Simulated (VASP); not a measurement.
Here is a VASP 6.6.1 calculation.

The input POSCAR:

```
Ir4O
1.0
    2.7182807111      0.0000000000      0.0000000000
    0.0000000000      2.7182807111      0.0000000000
    0.0000000000      0.0000000000     24.7663441720
Ir O
4 1
Selective dynamics
Direct
    0.5000000000      0.5000000000      0.3432076991  F F F
    0.0000000000      0.0000000000      0.4208176488  F F F
    0.5000000000      0.5000000000      0.4989389495  T T T
    0.0000000000      0.0000000000      0.5725799416  T T T
    0.0000000000      0.0000000000      0.6565648845  T T T
```

The input INCAR.step1:

```
SYSTEM = Ir4O
  PREC = Accurate
  ENCUT = 520
  ISMEAR = 0
  SIGMA = 0.1
  LREAL = .FALSE.
  LASPH = .TRUE.
  NELM = 80
  LDIPOL = .TRUE.
  IDIPOL = 3
  DIPOL = 0.5 0.5 0.498
  GGA = PE
  ALGO = Normal
  EDIFF = 1E-4
  LWAVE = .TRUE.
  LCHARG = .FALSE.
  KPAR = 4
```

INCAR.step2

```
SYSTEM = Ir4O
  PREC = Accurate
  ENCUT = 520
  EDIFF = 1E-6
  ISMEAR = 0
  SIGMA = 0.1
  LREAL = .FALSE.
  LASPH = .TRUE.
  NELM = 80
  ALGO = Normal
  ISIF = 2
  LWAVE = .FALSE.
  LCHARG = .FALSE.
  LDIPOL = .TRUE.
  IDIPOL = 3
  DIPOL = 0.5 0.5 0.498
  METAGGA = R2SCAN
  LMIXTAU = .TRUE.
  IBRION = 2
  NSW = 90
  EDIFFG = -0.03
  ISTART = 1
  KPAR = 4
```

File KPOINTS:

```
regular mesh
0
G
  11 11 1
  0 0 0
```

Potentials or basis: VASP PAW PBE potentials, release 64 (Ir, O).

Launch:

```bash
$ cat potpaw_PBE.64/Ir/POTCAR potpaw_PBE.64/O/POTCAR > POTCAR
$ cp INCAR.step1 INCAR
$ mpirun -np 4 vasp_std > vasp.out
$ cp INCAR.step2 INCAR
$ mpirun -np 4 vasp_std > vasp.out
```

Predict the energy gained by relaxing.

265.6 meV/atom.

Estimate the band gap on the k mesh.

zero (bands 21 and 22 overlap by 1.93 eV).

Final structure:
```cif
data_structure
_symmetry_space_group_name_H-M 'P 1'
_symmetry_Int_Tables_number 1
_cell_length_a 2.7183
_cell_length_b 2.7183
_cell_length_c 24.7663
_cell_angle_alpha 90.000
_cell_angle_beta 90.000
_cell_angle_gamma 90.000
_cell_volume 183.00
loop_
_atom_site_label
_atom_site_type_symbol
_atom_site_fract_x
_atom_site_fract_y
_atom_site_fract_z
_atom_site_occupancy
Ir1 Ir 0.50000 0.50000 0.34321 1
Ir2 Ir 0.00000 0.00000 0.42082 1
Ir3 Ir 0.50000 0.50000 0.49950 1
Ir4 Ir 0.00000 0.00000 0.57789 1
O1 O 0.00000 0.00000 0.64815 1
```

Caveat: spin-orbit coupling is left out, which moves the levels of the heavy elements.

Timing: the r2SCAN relaxation behind this (5 atoms in its input) needed 69 min on 4 MPI ranks of virtual AMD Turin. The host was shared with other jobs, which can slow a run.
